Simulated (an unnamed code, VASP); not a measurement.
## Two plane-wave programs on Cu2H3

```
Cu H
1.0
     1.30676    0.75446    7.48627
    -1.30676    0.75446    7.48627
     0.00000   -1.50892    7.48627
Cu H
2 3
Direct
  0.39039 0.39039 0.39039
  0.60961 0.60961 0.60961
  0.00000 0.00000 0.00000
  0.23826 0.23826 0.23826
  0.76174 0.76174 0.76174
```

Alike in both runs: functional PBE; k mesh 6 × 6 × 6; occupations gaussian, width 0.1 eV; no spin polarisation.

The unnamed code relaxed the structure, and its values are those at the end. VASP's run is a single point on that final structure, the one shown.

|  | VASP | unnamed code |
| --- | --- | --- |
| version | VASP 6.6.1 | unnamed code |
| potentials or method | VASP PAW PBE potentials, release 64 (Cu, H) | scalar-relativistic, plane waves, PAW |
| plane-wave cutoff (eV) | 520 | 420 |
| valence electrons in the cell | 25 | 41 |

VASP gave:

```
gap on the k mesh at the Fermi level (eV) : none
pressure (GPa)                            : 0.3
rms of the force components (eV/Å)        : 0.008
```

Problem. Which values does the unnamed code return?

Solution. gap on the k mesh at the Fermi level (eV): none; pressure (GPa): 0.1; rms of the force components (eV/Å): 0.003.

A gap of «none» marks a metal or a gap that the smearing closes. With one functional, cell and mesh, what is left measures potentials, basis and numerics. VASP's potentials hold 25 valence electrons a cell and the unnamed code's 41, so a difference there can come from the potentials and not from the codes.

The k mesh is coarse, so the values compare programs but aren't converged.

Time and hardware:

- unnamed code: 13 s of wall time on 1 thread of an Intel Xeon 6975P-C (Granite Rapids), started by `dft run input.yaml --threads 1 --pin off --max-ram 2560MiB --backend cpu --events-out ev --progress --plain --runs-dir out`.

Each time is that of a single run on a shared host, so it is rough. The unnamed code's time covers its whole relaxation, of 11 steps. The unnamed code was a development build. These times show the scale of the cost.
